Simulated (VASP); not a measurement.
# TaC in VASP: a series of runs

The runs below take TaC through single point, with PBE.

Program: VASP 6.6.1. These are calculated values, not measurements. Logs are shortened: lines on timing, memory, paths and dates and some standing lists are left out, and cuts for length are marked.

### 1 The cell of the first run

The structure is cubic, space group Fm-3m (No. 225). The conventional cell has a = 4.446 Å, b = 4.446 Å, c = 4.446 Å, α = 90.00°, β = 90.00°, γ = 90.00°. Ta (site symmetry m-3m) has 6 C at 2.22 Å within 2.9 Å. C (site symmetry m-3m) has 6 Ta at 2.22 Å within 2.9 Å.

### 2 Single point, PBE

The input, INCAR:

```
SYSTEM = TaC
PREC = Accurate
ENCUT = 600
EDIFF = 1E-6
ISMEAR = -1
SIGMA = 0.1
LREAL = .FALSE.
LASPH = .TRUE.
NELM = 120
ALGO = Normal
ISIF = 2
LWAVE = .FALSE.
LCHARG = .FALSE.
GGA = PE
NBANDS = 14
GGA_COMPAT = .FALSE.
```

The input, KPOINTS:

```
Automatic mesh
0
G
  11 11 11
  0 0 0
```

The input, POSCAR:

```
TaC
1.0
    0.0000000000      2.2230000000      2.2230000000
    2.2230000000      0.0000000000      2.2230000000
    2.2230000000      2.2230000000      0.0000000000
Ta C
1 1
Direct
    0.0000000000      0.0000000000      0.0000000000
    0.5000000000      0.5000000000      0.5000000000
```

Potentials or basis: VASP PAW PBE potentials, release 64 (Ta_pv, C).

On the command line:

```console
$ cat potpaw_PBE.64/Ta_pv/POTCAR potpaw_PBE.64/C/POTCAR > POTCAR
$ mpirun -np 1 vasp_std > vasp.out
```

OUTCAR:

```text
SYSTEM = TaC
   PREC = Accurate
   ENCUT = 600
   EDIFF = 1E-6
   ISMEAR = -1
   LREAL = .FALSE.
   LASPH = .TRUE.
   NELM = 120
   ISIF = 2
   GGA = PE

 ion  position               nearest neighbor table
   1  0.000  0.000  0.000-   2 2.22   2 2.22   2 2.22   2 2.22   2 2.22   2 2.22
   2  0.500  0.500  0.500-   1 2.22   1 2.22   1 2.22   1 2.22   1 2.22   1 2.22

  LATTYP: Found a face centered cubic cell.
 ALAT       =     4.4460000000

  Lattice vectors:

 A1 = (   0.0000000000,   2.2230000000,   2.2230000000)
 A2 = (   2.2230000000,   0.0000000000,   2.2230000000)
 A3 = (   2.2230000000,   2.2230000000,   0.0000000000)

Analysis of symmetry for initial positions (statically):
=====================================================================
 Subroutine PRICEL returns:
 Original cell was already a primitive cell.

 Routine SETGRP: Setting up the symmetry group for a
 face centered cubic supercell.

 Subroutine GETGRP returns: Found 48 space group operations
 (whereof 48 operations were pure point group operations)
 out of a pool of 48 trial point group operations.

The static configuration has the point symmetry O_h .

Analysis of symmetry for dynamics (positions and initial velocities):
=====================================================================
 Subroutine PRICEL returns:
 Original cell was already a primitive cell.

 Routine SETGRP: Setting up the symmetry group for a
 face centered cubic supercell.

 Subroutine GETGRP returns: Found 48 space group operations
 (whereof 48 operations were pure point group operations)
 out of a pool of 48 trial point group operations.

The dynamic configuration has the point symmetry O_h .

 Subroutine INISYM returns: Found 48 space group operations
 (whereof 48 operations are pure point group operations),
 and found     1 'primitive' translations

----------------------------------------------------------------------------------------

                                     Primitive cell

  volume of cell :      21.9709

  direct lattice vectors                    reciprocal lattice vectors
     0.000000000  2.223000000  2.223000000    -0.224921278  0.224921278  0.224921278
     2.223000000  0.000000000  2.223000000     0.224921278 -0.224921278  0.224921278
     2.223000000  2.223000000  0.000000000     0.224921278  0.224921278 -0.224921278

  length of vectors
     3.143796749  3.143796749  3.143796749     0.389575080  0.389575080  0.389575080

  position of ions in fractional coordinates (direct lattice)
     0.000000000  0.000000000  0.000000000
     0.500000000  0.500000000  0.500000000

  ion indices of the primitive-cell ions
   primitive index   ion index
                 1           1
                 2           2

----------------------------------------------------------------------------------------

 KPOINTS: Automatic mesh

Automatic generation of k-mesh.
 Grid dimensions read from file:
 generate k-points for:   11   11   11

 Generating k-lattice:

  Cartesian coordinates                     Fractional coordinates (reciprocal lattice)
    -0.020447389  0.020447389  0.020447389     0.090909091  0.000000000  0.000000000
     0.020447389 -0.020447389  0.020447389     0.000000000  0.090909091  0.000000000
     0.020447389  0.020447389 -0.020447389     0.000000000  0.000000000  0.090909091

  Length of vectors
     0.035415916  0.035415916  0.035415916

  Shift w.r.t. Gamma in fractional coordinates (k-lattice)
     0.000000000  0.000000000  0.000000000

 Subroutine IBZKPT returns following result:
 ===========================================

 Found     56 irreducible k-points:

 Following reciprocal coordinates:
            Coordinates               Weight
  0.000000  0.000000  0.000000      1.000000
  0.090909  0.000000  0.000000      8.000000
  0.181818  0.000000  0.000000      8.000000
  0.272727  0.000000  0.000000      8.000000
  0.363636  0.000000  0.000000      8.000000
  0.454545  0.000000  0.000000      8.000000
[... 16 lines left out ...]
 -0.272727  0.181818  0.000000     24.000000
 -0.181818  0.181818  0.000000     12.000000
 [... further k-points ...]
   k-points           NKPTS =     56   k-points in BZ     NKDIM =     56   number of bands    NBANDS=     14
   number of dos      NEDOS =    301   number of ions     NIONS =      2
   total plane-waves  NPLWV =  21952
   dimension x,y,z NGX =    28 NGY =   28 NGZ =   28
   dimension x,y,z NGXF=    56 NGYF=   56 NGZF=   56
   ions per type =               1   1
   NGX,Y,Z   is equivalent  to a cutoff of  14.81, 14.81, 14.81 a.u.
   NGXF,Y,Z  is equivalent  to a cutoff of  29.61, 29.61, 29.61 a.u.
 SYSTEM =  TaC
   PREC   = accura    normal or accurate (medium, high low for compatibility)
   ISTART =      0    job   : 0-new  1-cont  2-samecut
   ICHARG =      2    charge: 1-file 2-atom 10-const
   ISPIN  =      1    spin polarized calculation?
   LNONCOLLINEAR =      F non collinear calculations
   LSORBIT =      F    spin-orbit coupling
   LASPH  =      T    aspherical Exc in radial PAW
   ENCUT  =  600.0 eV  44.10 Ry    6.64 a.u.   6.28  6.28  6.28*2*pi/ulx,y,z
   NELM   =    120;   NELMIN=  2; NELMDL= -5     # of ELM steps
   EDIFF  = 0.1E-05   stopping-criterion for ELM
   LREAL  =      F    real-space projection
   EDIFFG = 0.1E-04   stopping-criterion for IOM
   NSW    =      0    number of steps for IOM
   IBRION =     -1    ionic relax: 0-MD 1-quasi-New 2-CG
   NFREE  =      0    steps in history (QN), initial steepest desc. (CG)
   ISIF   =      2    stress and relaxation
   ISYM   =      2    0-nonsym 1-usesym 2-fastsym
   POTIM  = 0.5000    time-step for ionic-motion
   TEBEG  =    0.0;   TEEND  =   0.0 temperature during run
   PSTRESS=    0.0 pullay stress
   NELECT =      15.0000    total number of electrons
   NUPDOWN=      -1.0000    fix difference up-down
   EMIN   =  10.00;   EMAX   =-10.00  energy-range for DOS
   EFERMI =   0.00;   METHOD = LEGACY
   ISMEAR =    -1;   SIGMA  =   0.10  broadening in eV -4-tet -1-fermi 0-gaus
   EFERMI_NEDOS =   21; number of points for ismear=-14 and -15
   IALGO  =     38    algorithm
   IMIX   =      4    mixing-type and parameters
     AMIX     =   0.40;   BMIX     =  1.00
     AMIX_MAG =   1.60;   BMIX_MAG =  1.00
  volume/ion in A,a.u.               =      10.99        74.13
  Fermi-wavevector in a.u.,A,eV,Ry     =   1.441526  2.724089 28.272865  2.077997
  Thomas-Fermi vector in A             =   2.560148
   LORBIT       =      0    0 simple, 1 ext, 2 COOP (PROOUT), +10 PAW based schemes
   GGA     = PE    functional components
   LHFCALC =     F    Hartree Fock is set to
   AEXX    =    0.0000 exact exchange contribution
   IVDW    =     0    specifies the selected vdW correction
   LEPSILON=     F    determine dielectric tensor
   LRPA    =     F    only Hartree local field effects (RPA)
 non-spin polarized calculation
  energy-cutoff  :      600.00
  volume of cell :       21.97
 maximum number of plane-waves:       751
 NGX is ok and might be reduce to    28
   NGX = 13   NGY = 13   NGZ = 13

 number of electron      14.9999999 magnetization

 Free energy of the ion-electron system (eV)
  ---------------------------------------------------
  ext. energy  EPLUGINS =         0.00000000
  ---------------------------------------------------
  free energy    TOTEN  =       -22.20226942 eV

  energy without entropy =      -22.18126447  energy(sigma->0) =      -22.19176694

 E-fermi :   8.5143     XC(G=0): -13.2355

 val. band max:        8.4890803799   @ k =  -0.1818   0.1818   0.0000
 cond. band min:       8.5472915383   @ k =   0.0909   0.0000   0.0000
 fundamental gap:      0.0582111584
 Fermi energy:         8.5143118102

 k-point     1 :       0.0000    0.0000    0.0000
  band No.  band energies     occupation
      1     -26.5866      2.00000
      2     -26.5866      2.00000
      3     -26.5866      2.00000
      4      -6.4068      2.00000
      5       7.1165      2.00000
      6       7.1165      2.00000
      7       7.1165      2.00000
      8       7.9697      1.99141
      9       7.9697      1.99141
     10       7.9697      1.99141
     11       9.1229      0.00454
     12       9.1229      0.00454
     13      15.1052      0.00000
     14      18.5162      0.00000

 k-point     2 :       0.0909    0.0000    0.0000
  band No.  band energies     occupation
      1     -26.6482      2.00000
      2     -26.5928      2.00000
      3     -26.5928      2.00000
      4      -6.1722      2.00000
      5       6.0581      2.00000
      6       6.4827      2.00000
      7       6.4827      2.00000
      8       7.6336      1.99970
      9       7.6336      1.99970
     10       8.5473      0.83658
     11      10.5595      0.00000
     12      10.5595      0.00000
     13      15.5471      0.00000
     14      19.1038      0.00000

 k-point     3 :       0.1818    0.0000    0.0000
  band No.  band energies     occupation
      1     -26.8101      2.00000
      2     -26.6092      2.00000
      3     -26.6092      2.00000
      4      -5.5069      2.00000
      5       4.4397      2.00000
      6       5.1652      2.00000
      7       5.1652      2.00000
      8       8.2055      1.91281
      9       8.2055      1.91281
     10       9.0816      0.00685
     11      12.6536      0.00000
     12      12.6536      0.00000
     13      16.5266      0.00000
     14      20.5425      0.00000
[... 324 lines left out ...]
 k-point    23 :      -0.2727    0.1818    0.0000
  band No.  band energies     occupation
      1     -27.1103      2.00000
      2     -26.8085      2.00000
      3     -26.6478      2.00000
      4      -3.3948      2.00000
      5       1.4518      2.00000
      6       3.4074      2.00000
      7       3.7155      2.00000
      8       9.3184      0.00064
      9      10.7169      0.00000
     10      11.6534      0.00000
     11      13.4667      0.00000
     12      17.0770      0.00000
     13      18.1151      0.00000
     14      21.4553      0.00000

 k-point    24 :      -0.1818    0.1818    0.0000
  band No.  band energies     occupation
      1     -26.9920      2.00000
      2     -26.7495      2.00000
      3     -26.6197      2.00000
      4      -4.2817      2.00000
      5       2.5295      2.00000
      6       3.8049      2.00000
      7       4.1785      2.00000
      8       8.4891      1.12549
      9      10.5421      0.00000
     10      10.6828      0.00000
     11      12.2445      0.00000
     12      16.6110      0.00000
     13      17.5172      0.00000
     14      21.4672      0.00000

 [... further k-points ...]
[... 5 lines left out ...]
  --------------------------------------------------------------------------------------
  -------------------------------------------------------------------------------------
  Total        1.0181810      1.0181810      1.0181810     -0.0000000     -0.0000000      0.0000000
  in kB       74.2484183     74.2484183     74.2484183     -0.0000000     -0.0000000      0.0000000
  external PRESSURE =      74.2484183 kB  Pullay stress =       0.0000000 kB

 VOLUME and BASIS-vectors are now :
 -----------------------------------------------------------------------------
  energy-cutoff  :      600.00
  volume of cell :       21.97
      direct lattice vectors                 reciprocal lattice vectors
     0.000000000  2.223000000  2.223000000    -0.224921278  0.224921278  0.224921278
     2.223000000  0.000000000  2.223000000     0.224921278 -0.224921278  0.224921278
     2.223000000  2.223000000  0.000000000     0.224921278  0.224921278 -0.224921278

 POSITION                                       TOTAL-FORCE (eV/Angst)
 -----------------------------------------------------------------------------------
      0.00000      0.00000      0.00000        -0.000000     -0.000000      0.000000
      2.22300      2.22300      2.22300         0.000000      0.000000     -0.000000
 -----------------------------------------------------------------------------------
    total drift:                                0.000000      0.000000      0.000000

  FREE ENERGIE OF THE ION-ELECTRON SYSTEM (eV)
  ---------------------------------------------------
  free  energy   TOTEN  =       -22.2022694175 eV

  energy  without entropy=      -22.1812644667  energy(sigma->0) =      -22.19176694
```

Wall time 39 s (1 thread of Intel Xeon 8259CL, shared host); peak memory 0.17 GiB.

Results:

- Free energy: -22.2023 eV
- Pressure: 7.4 GPa

Caveat: spin-orbit coupling is left out, which moves the levels of the heavy elements.

### 3 Single point, PBE

The input, INCAR:

```
PREC = Accurate ; ENCUT = 600
EDIFF = 1E-6 ; ISMEAR = -1
SIGMA = 0.1 ; LREAL = False
LASPH = True ; NELM = 120
ALGO = Normal ; ISIF = 2
LWAVE = False ; LCHARG = False
GGA = PE ; NBANDS = 14
GGA_COMPAT = False
```

The input, KPOINTS:

```
Automatic mesh
0
Gamma
  11 11 11
```

Edit POSCAR of step 2 so:

```diff
@@ -8,3 +8,3 @@
 Direct
-    0.0000000000      0.0000000000      0.0000000000
+    0.0056230319      0.0056230319     -0.0056230319
     0.5000000000      0.5000000000      0.5000000000
```

Potentials or basis: VASP PAW PBE potentials, release 64 (Ta_pv, C).

On the command line:

```console
$ cat potpaw_PBE.64/Ta_pv/POTCAR potpaw_PBE.64/C/POTCAR > POTCAR
$ mpirun -np 1 vasp_std > vasp.out
```

OUTCAR:

```text
PREC = Accurate
   ENCUT = 600
   EDIFF = 1E-6
   ISMEAR = -1
   LREAL = False
   LASPH = True
   NELM = 120
   ISIF = 2
   GGA = PE

 ion  position               nearest neighbor table
   1  0.006  0.006  0.994-   2 2.20   2 2.22   2 2.22   2 2.22   2 2.22   2 2.25
   2  0.500  0.500  0.500-   1 2.20   1 2.22   1 2.22   1 2.22   1 2.22   1 2.25

  LATTYP: Found a face centered cubic cell.
 ALAT       =     4.4460000000

  Lattice vectors:

 A1 = (   0.0000000000,   2.2230000000,   2.2230000000)
 A2 = (   2.2230000000,   0.0000000000,   2.2230000000)
 A3 = (   2.2230000000,   2.2230000000,   0.0000000000)

Analysis of symmetry for initial positions (statically):
=====================================================================
 Subroutine PRICEL returns:
 Original cell was already a primitive cell.

 Routine SETGRP: Setting up the symmetry group for a
 face centered cubic supercell.

 Subroutine GETGRP returns: Found  8 space group operations
 (whereof  8 operations were pure point group operations)
 out of a pool of 48 trial point group operations.

The static configuration has the point symmetry C_4v.

Analysis of symmetry for dynamics (positions and initial velocities):
[... 170 lines left out ...]
      3     -26.5858      2.00000
      4      -6.4066      2.00000
      5       7.0807      2.00000
      6       7.0807      2.00000
      7       7.1172      2.00000
      8       7.9190      1.99475
      9       8.0075      1.98734
     10       8.0075      1.98734
     11       9.1236      0.00445
     12       9.1789      0.00256
     13      15.1029      0.00000
     14      18.5143      0.00000
[... 377 lines left out ...]
      1     -26.8881      2.00000
      2     -26.6652      2.00000
      3     -26.6049      2.00000
      4      -5.0420      2.00000
      5       3.6190      2.00000
      6       4.4333      2.00000
      7       4.7772      2.00000
      8       8.0726      1.97587
      9       9.2496      0.00126
     10       9.8380      0.00000
     11      12.1607      0.00000
     12      14.6417      0.00000
     13      17.1421      0.00000
     14      21.3597      0.00000

 [... further k-points ...]
[... 5 lines left out ...]
  --------------------------------------------------------------------------------------
  -------------------------------------------------------------------------------------
  Total        1.0173817      1.0173817      1.0600940      0.0000000      0.0000000     -0.0000000
  in kB       74.1901291     74.1901291     77.3048178      0.0000000      0.0000000     -0.0000000
  external PRESSURE =      75.2283586 kB  Pullay stress =       0.0000000 kB

 VOLUME and BASIS-vectors are now :
 -----------------------------------------------------------------------------
  energy-cutoff  :      600.00
  volume of cell :       21.97
      direct lattice vectors                 reciprocal lattice vectors
     0.000000000  2.223000000  2.223000000    -0.224921278  0.224921278  0.224921278
     2.223000000  0.000000000  2.223000000     0.224921278 -0.224921278  0.224921278
     2.223000000  2.223000000  0.000000000     0.224921278  0.224921278 -0.224921278

 POSITION                                       TOTAL-FORCE (eV/Angst)
 -----------------------------------------------------------------------------------
      2.22300      2.22300      0.02500         0.000000      0.000000     -0.328863
      2.22300      2.22300      2.22300         0.000000      0.000000      0.328863
 -----------------------------------------------------------------------------------
    total drift:                                0.000000      0.000000      0.000016

  FREE ENERGIE OF THE ION-ELECTRON SYSTEM (eV)
  ---------------------------------------------------
  free  energy   TOTEN  =       -22.1981647740 eV

  energy  without entropy=      -22.1771272795  energy(sigma->0) =      -22.18764603
```

Wall time 90 s (1 thread of Intel Xeon 8259CL, shared host); peak memory 0.2 GiB.

What came out:

- Free energy: -22.1982 eV
- Pressure: 7.5 GPa
- Largest force: 0.329 eV/Å

Forces in eV/Å, atoms in the order of the input:
```
Ta   0.000  0.000 -0.329
C    0.000  0.000  0.329
```

Caveat: spin-orbit coupling is left out, which moves the levels of the heavy elements.

### 4 Single point, PBE

The input, INCAR:

```
  PREC = Accurate
  ENCUT = 600
  EDIFF = 1E-6
  ISMEAR = -1
  SIGMA = 0.1
  LREAL = F
  LASPH = T
  NELM = 120
  ALGO = Normal
  ISIF = 2
  LWAVE = F
  LCHARG = F
  GGA = PE
  NBANDS = 14
  GGA_COMPAT = F
```

KPOINTS is that of step 3.

Edit POSCAR of step 3 so:

```diff
@@ -8,3 +8,3 @@
 Direct
-    0.0056230319      0.0056230319     -0.0056230319
+    0.0112460639      0.0112460639     -0.0112460639
     0.5000000000      0.5000000000      0.5000000000
```

On the command line:

```console
$ cat potpaw_PBE.64/Ta_pv/POTCAR potpaw_PBE.64/C/POTCAR > POTCAR
$ mpirun -np 1 vasp_std > vasp.out
```

It took 89 s on 1 thread of Intel Xeon 8259CL, shared host; peak memory 0.2 GiB.

The run converged. Its results:

| Item | Value |
| --- | --- |
| Free energy | -22.1858 eV |
| Pressure | 7.8 GPa |
| Largest force | 0.660 eV/Å |

Forces on the atoms (eV/Å):
```
Ta   0.000  0.000 -0.660
C    0.000  0.000  0.660
```

Stress tensor (GPa, compression positive):
```
7.40 0.00 0.00
0.00 7.40 0.00
0.00 0.00 8.65
```

Levels at points of the mesh, in eV from the Fermi level:
```csv
k point,band 5,band 6,band 7,band 8,band 9,band 10,band 11,band 12
"(0.00, 0.00, 0.00)",-1.52,-1.52,-1.39,-0.72,-0.40,-0.40,0.62,0.82
```

Caveat: spin-orbit coupling is left out, which moves the levels of the heavy elements.
